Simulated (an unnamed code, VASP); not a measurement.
Pd in VASP and in the unnamed code

```
CELL_PARAMETERS angstrom
0.00000 1.92028 1.92028
1.92028 0.00000 1.92028
1.92028 1.92028 0.00000
ATOMIC_POSITIONS crystal
Pd 0.00000 0.00000 0.00000
```

Alike in both runs: task single point; functional LDA; k mesh 14 × 14 × 14; occupations methfessel-paxton of order 1, width 0.2 eV; collinear spin.

|  | VASP | unnamed code |
| --- | --- | --- |
| version | VASP 6.6.1 | unnamed code |
| potentials or method | VASP PAW LDA potentials, release 64 (Pd), cutoff 520 eV | plane waves (420 eV) with PAW, scalar-relativistic |
| valence electrons in the cell | 10 | 18 |

```tsv
	VASP	unnamed code	unnamed code less VASP
pressure (GPa)	0.2	-0.1	-0.22
net moment per atom (μB)	0.00	0.14	+0.143
size of the moment on the site where the two differ most (μB)	0.00	0.14	+0.142
```

The net moments are unlike, so the other rows may belong to different states. LDA's correlation is that of Perdew and Zunger in VASP and of Perdew and Wang (1992) in the unnamed code. Site moments also hang on the region over which each program counts them. VASP's potentials hold 10 valence electrons a cell and the unnamed code's 18, so a difference there can come from the potentials and not from the codes. The unnamed code's warnings: stability check not made.

How long it took:

- unnamed code: 3.7 s of wall time on 2 threads of an Arm Neoverse V1, started by `dft run input.yaml --threads 2 --pin off --max-ram 5120MiB --backend cpu --events-out ev --progress --plain --runs-dir out`.

Each time is that of a single run on a host shared with other jobs, which can slow it. A time includes anything else that the run computed. The unnamed code was a development build. These times show the scale of the cost.
